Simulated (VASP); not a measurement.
# Rh in VASP: single point with RPBE

Aim: the single point of Rh with RPBE.

All numbers are computed with VASP 6.6.1; they aren't measurements. Logs are shortened: lines on timing, memory, paths and dates and some standing lists are left out, and cuts for length are marked.

### Step 1. The cell of the first run

The cell holds a single atom in a box, 1 atom: a = 14.000 Å, b = 14.400 Å, c = 14.800 Å, α = 90.00°, β = 90.00°, γ = 90.00°.

### Step 2. Single point, RPBE, collinear spin, ferromagnetic start

The input, INCAR:

```
SYSTEM = Rh
PREC = Accurate
ENCUT = 400
EDIFF = 1E-6
ISMEAR = -1
SIGMA = 0.01
LREAL = .FALSE.
LASPH = .TRUE.
NELM = 200
ALGO = Normal
ISIF = 2
LWAVE = .FALSE.
LCHARG = .FALSE.
ISPIN = 2
MAGMOM = 5
LORBIT = 11
LMAXMIX = 4
GGA = RP
NBANDS = 18
ISYM = 0
GGA_COMPAT = .FALSE.
```

The input, KPOINTS:

```
regular mesh
0
G
  1 1 1
  0 0 0
```

The input, POSCAR:

```
Rh
1.0
   14.0000000000      0.0000000000      0.0000000000
    0.0000000000     14.4000000000      0.0000000000
    0.0000000000      0.0000000000     14.8000000000
Rh
1
Direct
    0.5000000000      0.5000000000      0.5000000000
```

Potentials or basis: VASP PAW PBE potentials, release 64 (Rh_pv).

Command:

```console
cat potpaw_PBE.64/Rh_pv/POTCAR > POTCAR
mpirun -np 1 vasp_gam > vasp.out
```

OUTCAR:

```text
SYSTEM = Rh
   PREC = Accurate
   ENCUT = 400
   EDIFF = 1E-6
   ISMEAR = -1
   LREAL = .FALSE.
   LASPH = .TRUE.
   NELM = 200
   ISIF = 2
   ISPIN = 2
   LORBIT = 11
   GGA = RP
   ISYM = 0

 ion  position               nearest neighbor table
   1  0.500  0.500  0.500-

IMPORTANT INFORMATION: All symmetrisations will be switched off!
NOSYMM: (Re-)initialisation of all symmetry stuff for point group C_1.

----------------------------------------------------------------------------------------

                                     Primitive cell

  volume of cell :    2983.6800

  direct lattice vectors                    reciprocal lattice vectors
    14.000000000  0.000000000  0.000000000     0.071428571  0.000000000  0.000000000
     0.000000000 14.400000000  0.000000000     0.000000000  0.069444444  0.000000000
     0.000000000  0.000000000 14.800000000     0.000000000  0.000000000  0.067567568

  length of vectors
    14.000000000 14.400000000 14.800000000     0.071428571  0.069444444  0.067567568

  position of ions in fractional coordinates (direct lattice)
     0.500000000  0.500000000  0.500000000

  ion indices of the primitive-cell ions
   primitive index   ion index
                 1           1

----------------------------------------------------------------------------------------

 KPOINTS: regular mesh

Automatic generation of k-mesh.
 Grid dimensions read from file:
 generate k-points for:    1    1    1

 Generating k-lattice:

  Cartesian coordinates                     Fractional coordinates (reciprocal lattice)
     0.071428571  0.000000000  0.000000000     1.000000000  0.000000000  0.000000000
     0.000000000  0.069444444  0.000000000     0.000000000  1.000000000  0.000000000
     0.000000000  0.000000000  0.067567568     0.000000000  0.000000000  1.000000000

  Length of vectors
     0.071428571  0.069444444  0.067567568

  Shift w.r.t. Gamma in fractional coordinates (k-lattice)
     0.000000000  0.000000000  0.000000000

 Subroutine IBZKPT returns following result:
 ===========================================

 Found      1 irreducible k-points:

 Following reciprocal coordinates:
            Coordinates               Weight
  0.000000  0.000000  0.000000      1.000000
   k-points           NKPTS =      1   k-points in BZ     NKDIM =      1   number of bands    NBANDS=     18
   number of dos      NEDOS =    301   number of ions     NIONS =      1
   total plane-waves  NPLWV = 903168
   dimension x,y,z NGX =    96 NGY =   96 NGZ =   98
   dimension x,y,z NGXF=   192 NGYF=  192 NGZF=  196
   ions per type =               1
   NGX,Y,Z   is equivalent  to a cutoff of  11.40, 11.08, 11.01 a.u.
   NGXF,Y,Z  is equivalent  to a cutoff of  22.80, 22.17, 22.02 a.u.
 SYSTEM =  Rh
   PREC   = accura    normal or accurate (medium, high low for compatibility)
   ISTART =      0    job   : 0-new  1-cont  2-samecut
   ICHARG =      2    charge: 1-file 2-atom 10-const
   ISPIN  =      2    spin polarized calculation?
   LNONCOLLINEAR =      F non collinear calculations
   LSORBIT =      F    spin-orbit coupling
   LASPH  =      T    aspherical Exc in radial PAW
   ENCUT  =  400.0 eV  29.40 Ry    5.42 a.u.  22.83 23.48 24.14*2*pi/ulx,y,z
   NELM   =    200;   NELMIN=  2; NELMDL= -5     # of ELM steps
   EDIFF  = 0.1E-05   stopping-criterion for ELM
   LREAL  =      F    real-space projection
   EDIFFG = 0.1E-04   stopping-criterion for IOM
   NSW    =      0    number of steps for IOM
   IBRION =     -1    ionic relax: 0-MD 1-quasi-New 2-CG
   NFREE  =      0    steps in history (QN), initial steepest desc. (CG)
   ISIF   =      2    stress and relaxation
   ISYM   =      0    0-nonsym 1-usesym 2-fastsym
   POTIM  = 0.5000    time-step for ionic-motion
   TEBEG  =    0.0;   TEEND  =   0.0 temperature during run
   PSTRESS=    0.0 pullay stress
   NELECT =      15.0000    total number of electrons
   NUPDOWN=      -1.0000    fix difference up-down
   EMIN   =  10.00;   EMAX   =-10.00  energy-range for DOS
   EFERMI =   0.00;   METHOD = LEGACY
   ISMEAR =    -1;   SIGMA  =   0.01  broadening in eV -4-tet -1-fermi 0-gaus
   EFERMI_NEDOS =   21; number of points for ismear=-14 and -15
   IALGO  =     38    algorithm
   IMIX   =      4    mixing-type and parameters
     AMIX     =   0.40;   BMIX     =  1.00
     AMIX_MAG =   1.60;   BMIX_MAG =  1.00
  volume/ion in A,a.u.               =    2983.68     20134.87
  Fermi-wavevector in a.u.,A,eV,Ry     =   0.280449  0.529973  1.070124  0.078652
  Thomas-Fermi vector in A             =   1.129227
   LORBIT       =     11    0 simple, 1 ext, 2 COOP (PROOUT), +10 PAW based schemes
   GGA     = RP    functional components
   LHFCALC =     F    Hartree Fock is set to
   AEXX    =    0.0000 exact exchange contribution
   IVDW    =     0    specifies the selected vdW correction
   LEPSILON=     F    determine dielectric tensor
   LRPA    =     F    only Hartree local field effects (RPA)
 spin polarized calculation
  energy-cutoff  :      400.00
  volume of cell :     2983.68
 maximum number of plane-waves:     27122
 NGX is ok and might be reduce to    90

 number of electron      14.9999990 magnetization       2.9996894

 Free energy of the ion-electron system (eV)
  ---------------------------------------------------
  ext. energy  EPLUGINS =         0.00000000
  ---------------------------------------------------
  free energy    TOTEN  =        -1.61727826 eV

  energy without entropy =       -1.61727825  energy(sigma->0) =       -1.61727825

 E-fermi :  -4.3994     XC(G=0):  -0.3398

 val. band max:       -4.5751513683   @ k =   0.0000   0.0000   0.0000
 cond. band min:      -4.2168175039   @ k =   0.0000   0.0000   0.0000
 fundamental gap:      0.3583338643
 Fermi energy:        -4.3993755897

 spin component 1

 k-point     1 :       0.0000    0.0000    0.0000
  band No.  band energies     occupation
      1     -50.7867      1.00000
      2     -50.7866      1.00000
      3     -50.7865      1.00000
      4      -6.8727      1.00000
      5      -6.8727      1.00000
      6      -6.0630      1.00000
[... 10 lines left out ...]
     17       0.7644      0.00000
     18       0.7999      0.00000
 Fermi energy:        -4.3993755897

 spin component 2

 k-point     1 :       0.0000    0.0000    0.0000
  band No.  band energies     occupation
      1     -49.2945      1.00000
      2     -49.2943      1.00000
      3     -49.2943      1.00000
      4      -5.1135      1.00000
      5      -5.1134      1.00000
      6      -5.1133      1.00000
[... 10 lines left out ...]
     17       0.9208      0.00000
     18       0.9364      0.00000

------------------------ aborting loop because EDIFF is reached ----------------------------------------

  FORCE on cell =-STRESS in cart. coord.  units (eV):
  Direction    XX          YY          ZZ          XY          YZ          ZX
  --------------------------------------------------------------------------------------
  -------------------------------------------------------------------------------------
  Total       -0.1489133     -0.1480319     -0.1472399     -0.0007852     -0.0003633      0.0001941
  in kB       -0.0799635     -0.0794902     -0.0790649     -0.0004216     -0.0001951      0.0001042
  external PRESSURE =      -0.0795062 kB  Pullay stress =       0.0000000 kB

 VOLUME and BASIS-vectors are now :
 -----------------------------------------------------------------------------
  energy-cutoff  :      400.00
  volume of cell :     2983.68
      direct lattice vectors                 reciprocal lattice vectors
    14.000000000  0.000000000  0.000000000     0.071428571  0.000000000  0.000000000
     0.000000000 14.400000000  0.000000000     0.000000000  0.069444444  0.000000000
     0.000000000  0.000000000 14.800000000     0.000000000  0.000000000  0.067567568

 POSITION                                       TOTAL-FORCE (eV/Angst)
 -----------------------------------------------------------------------------------
      7.00000      7.20000      7.40000         0.000000     -0.000001      0.000000
 -----------------------------------------------------------------------------------
    total drift:                                0.000000     -0.000001      0.000000

  FREE ENERGIE OF THE ION-ELECTRON SYSTEM (eV)
  ---------------------------------------------------
  free  energy   TOTEN  =        -1.6172782559 eV

  energy  without entropy=       -1.6172782471  energy(sigma->0) =       -1.61727825

 total charge

# of ion       s       p       d       tot
------------------------------------------
    1        0.314   5.978   7.112  13.404

 magnetization (x)

# of ion       s       p       d       tot
------------------------------------------
    1        0.314   0.003   1.799   2.115
```

Wall time 10 min (1 thread of Intel Xeon 8481C, shared host); peak memory 2 GiB.

What came out:

```
Free energy                                           : -1.6173 eV
Pressure                                              : 0.0 GPa
Band gap on the k mesh                                : 0.36 eV
Net moment                                            : 3.00 μB per cell
Site moments                                          : Rh +2.12 μB
Valence electrons inside the program's atomic spheres : Rh 13.40
```

Levels at points of the mesh, in eV from the valence-band top:
Spin up:
```tsv
k point	band 7	band 8	band 9	band 10	band 11	band 12
(0.00, 0.00, 0.00)	-1.49	-1.49	0.00	3.58	3.58	3.58
```
Spin down:
```csv
k point,band 4,band 5,band 6,band 7,band 8,band 9
"(0.00, 0.00, 0.00)",-0.54,-0.54,-0.54,0.36,0.36,1.11
```

Caveat: the PAW data sets were made with another functional, which shifts forces and pressure a little.
